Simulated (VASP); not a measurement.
# HgTe (Fm-3m) in VASP: further runs, part 2 of 2

VASP 6.6.1. Earlier steps stand in the parts before.

### Step 5. Elastic constants, PBE

INCAR reads:

```
ALGO = Normal ; EDIFF = 1E-8
ENCUT = 600 ; GGA = PE
IBRION = 6 ; ISIF = 3
ISMEAR = -1 ; LASPH = T
LCHARG = F ; LREAL = F
LWAVE = F ; NBANDS = 16
NELM = 100 ; NFREE = 2
NSW = 1 ; POTIM = 0.015
PREC = Accurate ; SIGMA = 0.05
```

KPOINTS reads:

```
k-points
0
Gamma
  5 5 5
```

POSCAR reads:

```
HgTe
1.0
    0.0000000000      3.1800000000      3.1800000000
    3.1800000000      0.0000000000      3.1800000000
    3.1800000000      3.1800000000      0.0000000000
Hg Te
1 1
Direct
    0.0000000000      0.0000000000      0.0000000000
    0.5000000000      0.5000000000      0.5000000000
```

Potentials or basis: VASP PAW PBE potentials, release 64 (Hg, Te).

Run with:

```sh
$ cat potpaw_PBE.64/Hg/POTCAR potpaw_PBE.64/Te/POTCAR > POTCAR
$ mpirun -np 1 vasp_std > vasp.out
```

OUTCAR:

```text
EDIFF = 1E-8
   ENCUT = 600
   GGA = PE
   IBRION = 6
   ISIF = 3
   ISMEAR = -1
   LASPH = T
   LREAL = F
   NELM = 100
   NFREE = 2
   NSW = 1
   POTIM = 0.015
   PREC = Accurate

 ion  position               nearest neighbor table
   1  0.000  0.000  0.000-   2 3.18   2 3.18   2 3.18   2 3.18   2 3.18   2 3.18
   2  0.500  0.500  0.500-   1 3.18   1 3.18   1 3.18   1 3.18   1 3.18   1 3.18

  LATTYP: Found a face centered cubic cell.
 ALAT       =     6.3600000000

  Lattice vectors:

 A1 = (   0.0000000000,   3.1800000000,   3.1800000000)
 A2 = (   3.1800000000,   0.0000000000,   3.1800000000)
 A3 = (   3.1800000000,   3.1800000000,   0.0000000000)

Analysis of symmetry for initial positions (statically):
=====================================================================
 Subroutine PRICEL returns:
 Original cell was already a primitive cell.

 Routine SETGRP: Setting up the symmetry group for a
 face centered cubic supercell.

 Subroutine GETGRP returns: Found 48 space group operations
 (whereof 48 operations were pure point group operations)
 out of a pool of 48 trial point group operations.

The static configuration has the point symmetry O_h .

Analysis of symmetry for dynamics (positions and initial velocities):
=====================================================================
 Subroutine PRICEL returns:
 Original cell was already a primitive cell.

 Routine SETGRP: Setting up the symmetry group for a
 face centered cubic supercell.

 Subroutine GETGRP returns: Found 48 space group operations
 (whereof 48 operations were pure point group operations)
 out of a pool of 48 trial point group operations.

The dynamic configuration has the point symmetry O_h .

 Subroutine INISYM returns: Found 48 space group operations
 (whereof 48 operations are pure point group operations),
 and found     1 'primitive' translations

----------------------------------------------------------------------------------------

                                     Primitive cell

  volume of cell :      64.3149

  direct lattice vectors                    reciprocal lattice vectors
     0.000000000  3.180000000  3.180000000    -0.157232704  0.157232704  0.157232704
     3.180000000  0.000000000  3.180000000     0.157232704 -0.157232704  0.157232704
     3.180000000  3.180000000  0.000000000     0.157232704  0.157232704 -0.157232704

  length of vectors
     4.497199128  4.497199128  4.497199128     0.272335033  0.272335033  0.272335033

[... 115 lines left out ...]
------------------------ aborting loop because EDIFF is reached ----------------------------------------

  FORCE on cell =-STRESS in cart. coord.  units (eV):
  Direction    XX          YY          ZZ          XY          YZ          ZX
  --------------------------------------------------------------------------------------
  -------------------------------------------------------------------------------------
  Total       -1.4101587     -1.4101587     -1.4101587      0.0000000      0.0000000     -0.0000000
  in kB      -35.1291166    -35.1291166    -35.1291166      0.0000000      0.0000000     -0.0000000
  external PRESSURE =     -35.1291166 kB  Pullay stress =       0.0000000 kB
[... 89 lines left out ...]
  FREE ENERGIE OF THE ION-ELECTRON SYSTEM (eV)
  ---------------------------------------------------
  free  energy   TOTEN  =        -3.3123559109 eV

  energy  without entropy=       -3.3005045163  energy(sigma->0) =       -3.30643021

[... ionic steps 4 to 14 ...]

--------------------------------------- Ionic step       15  -------------------------------------------

 number of electron      17.9999999 magnetization

------------------------ aborting loop because EDIFF is reached ----------------------------------------
[... 67 lines left out ...]
--------------------------------------- Ionic step       17  -------------------------------------------

 number of electron      17.9999998 magnetization

 Free energy of the ion-electron system (eV)
  ---------------------------------------------------
  ext. energy  EPLUGINS =         0.00000000
  ---------------------------------------------------
  free energy    TOTEN  =        -3.29271800 eV

  energy without entropy =       -3.28041041  energy(sigma->0) =       -3.28656421

 E-fermi :   3.1651     XC(G=0):  -9.2779

 val. band max:        2.7675824106   @ k =   0.0000  -0.4000   0.2000
 cond. band min:       3.1687582632   @ k =   0.4000   0.0000   0.0000
 fundamental gap:      0.4011758526
 Fermi energy:         3.1651154686

 k-point     1 :       0.0000    0.0000    0.0000
  band No.  band energies     occupation
      1      -8.1631      2.00000
      2      -3.2025      2.00000
      3      -3.2022      2.00000
      4      -3.1529      2.00000
      5      -3.1529      2.00000
      6      -3.1528      2.00000
[... 360 lines left out ...]
  FREE ENERGIE OF THE ION-ELECTRON SYSTEM (eV)
  ---------------------------------------------------
  free  energy   TOTEN  =        -3.2927180041 eV

  energy  without entropy=       -3.2804104132  energy(sigma->0) =       -3.28656421

 INTERNAL STRAIN TENSORS FROM STRAINED CELLS
 ============================================

 INTERNAL STRAIN TENSOR FOR ION    1 for displacements in x,y,z  (eV/Angst):
          X           Y           Z          XY          YZ          ZX
  --------------------------------------------------------------------------------
  x     0.00000    -0.00000    -0.00000    -0.00000     0.00000     0.00000
  y     0.00000     0.00000    -0.00000    -0.00000    -0.00000     0.00000
  z    -0.00000     0.00000     0.00000    -0.00000    -0.00000    -0.00000

 INTERNAL STRAIN TENSORS FROM DISPLACED ATOMS
 ============================================

 INTERNAL STRAIN TENSOR FOR ION    1 for displacements in x,y,z  (eV/Angst):
          X           Y           Z          XY          YZ          ZX
  --------------------------------------------------------------------------------
  x     0.00000     0.00000     0.00000     0.00000     0.00000     0.00000
  y     0.00000     0.00000     0.00000     0.00000     0.00000     0.00000
  z     0.00000     0.00000     0.00000     0.00000     0.00000     0.00000

 INTERNAL STRAIN TENSOR FOR ION    2 for displacements in x,y,z  (eV/Angst):
          X           Y           Z          XY          YZ          ZX
  --------------------------------------------------------------------------------
  x     0.00000     0.00000     0.00000     0.00000     0.00000     0.00000
  y     0.00000     0.00000     0.00000     0.00000     0.00000     0.00000
  z     0.00000     0.00000     0.00000     0.00000     0.00000     0.00000

 Eigenvectors and eigenvalues of the dynamical matrix
 ----------------------------------------------------

   1 f  =    1.386618 THz     8.712378 2PiTHz   46.252601 cm-1     5.734589 meV
             X         Y         Z           dx          dy          dz
      0.000000  0.000000  0.000000    -0.000000    0.623744    0.000000
      3.180000  3.180000  3.180000     0.000000   -0.781629    0.000000
[... 21 lines left out ...]
   6 f/i=    0.000366 THz     0.002299 2PiTHz    0.012204 cm-1     0.001513 meV
             X         Y         Z           dx          dy          dz
      0.000000  0.000000  0.000000     0.228584    0.122288   -0.737386
      3.180000  3.180000  3.180000     0.182411    0.097587   -0.588438

--------------------------------------------------------------------------------------------------------

 ELASTIC MODULI CONTR FROM IONIC RELAXATION (kBar)
 Direction    XX          YY          ZZ          XY          YZ          ZX
 --------------------------------------------------------------------------------
 XX           0.0000      0.0000      0.0000      0.0000      0.0000      0.0000
 YY           0.0000      0.0000      0.0000      0.0000      0.0000      0.0000
 ZZ           0.0000      0.0000      0.0000      0.0000      0.0000      0.0000
 XY           0.0000      0.0000      0.0000      0.0000      0.0000      0.0000
 YZ           0.0000      0.0000      0.0000      0.0000      0.0000      0.0000
 ZX           0.0000      0.0000      0.0000      0.0000      0.0000      0.0000
 --------------------------------------------------------------------------------

 TOTAL ELASTIC MODULI (kBar)
 Direction    XX          YY          ZZ          XY          YZ          ZX
 --------------------------------------------------------------------------------
 XX         350.1775    270.1344    270.1344      0.0000      0.0000      0.0000
 YY         270.1344    350.1775    270.1344     -0.0000     -0.0000      0.0000
 ZZ         270.1344    270.1344    350.1775      0.0000     -0.0000      0.0000
 XY           0.0000     -0.0000      0.0000    112.3361      0.0000     -0.0000
 YZ           0.0000     -0.0000     -0.0000      0.0000    112.3361      0.0000
 ZX           0.0000      0.0000      0.0000     -0.0000      0.0000    112.3361
 --------------------------------------------------------------------------------
```

stdout:

```text
POSCAR found type information on POSCAR HgTe
 POSCAR found :  2 types and       2 ions
 scaLAPACK will be used
 LDA part: xc-table for (Slater+PW92), standard interpolation
 POSCAR, INCAR and KPOINTS ok, starting setup
 FFT: planning ... GRIDC
 FFT: planning ... GRID_SOFT
 FFT: planning ... GRID
 WAVECAR not read
 entering main loop
 Found     2 degrees of freedom:
 Adding 6 more for cell shape distortion
 Finite differences POTIM= 0.01500 DOF=   8
 bond charge predicted
 Finite differences progress:
 bond charge predicted
 Finite differences progress:
 bond charge predicted
 Finite differences progress:
 bond charge predicted
 Finite differences progress:
 bond charge predicted
 Finite differences progress:
 bond charge predicted
 Finite differences progress:
 bond charge predicted
 Finite differences progress:
 bond charge predicted
 Finite differences progress:
 bond charge predicted
 Finite differences progress:
 bond charge predicted
 Finite differences progress:
 bond charge predicted
 Finite differences progress:
 bond charge predicted
 Finite differences progress:
 bond charge predicted
 Finite differences progress:
 bond charge predicted
 Finite differences progress:
 bond charge predicted
 Finite differences progress:
 bond charge predicted
 Finite differences progress:
```

Run time: 2.8 min. Hardware: 1 thread of Intel Xeon 6975P-C (Granite Rapids), shared host; peak memory 0.26 GiB.

Results:

- Elastic constants C11, C12, C44: 32, 24, 11 GPa
- Voigt bulk modulus: 26 GPa
- Highest phonon frequency at Γ, LO-TO splitting left out: 46 cm⁻¹

Phonon frequencies in cm⁻¹ (negative: imaginary):
| q point | frequencies |
| --- | --- |
| (0.000, 0.000, 0.000) | 0 0 0 46 46 46 |

Elastic tensor in Voigt notation (GPa, in the Cartesian axes of the cell as first typed):
```
32 24 24  0  0  0
24 32 24  0  0  0
24 24 32  0  0  0
 0  0  0 11  0  0
 0  0  0  0 11  0
 0  0  0  0  0 11
```

Clamped-ion elastic tensor (GPa):
```
32 24 24  0  0  0
24 32 24  0  0  0
24 24 32  0  0  0
 0  0  0 11  0  0
 0  0  0  0 11  0
 0  0  0  0  0 11
```

Pressure term: the cell is under a tension of 3.5 GPa (a pressure of −3.5 GPa), the mean of the first three numbers on the first "in kB" line of OUTCAR. By convention, VASP's IBRION = 6 tables give the curvature of the energy in logarithmic strain, while the moduli and stability follow from the slopes of stress against strain. In a stressed cell the two differ by the pressure in the nine constants of the upper-left block (C11, C12, …, C33). So 3.5 GPa was taken from those nine, and the others, such as C44, are unchanged. That makes C11 32 GPa in place of 35, and the Voigt bulk modulus 26 GPa in place of 30. The table in the OUTCAR excerpt is as VASP printed it.

Caveat: the cell is under stress, which shifts elastic constants; spin-orbit coupling is left out, which moves the levels of the heavy elements.
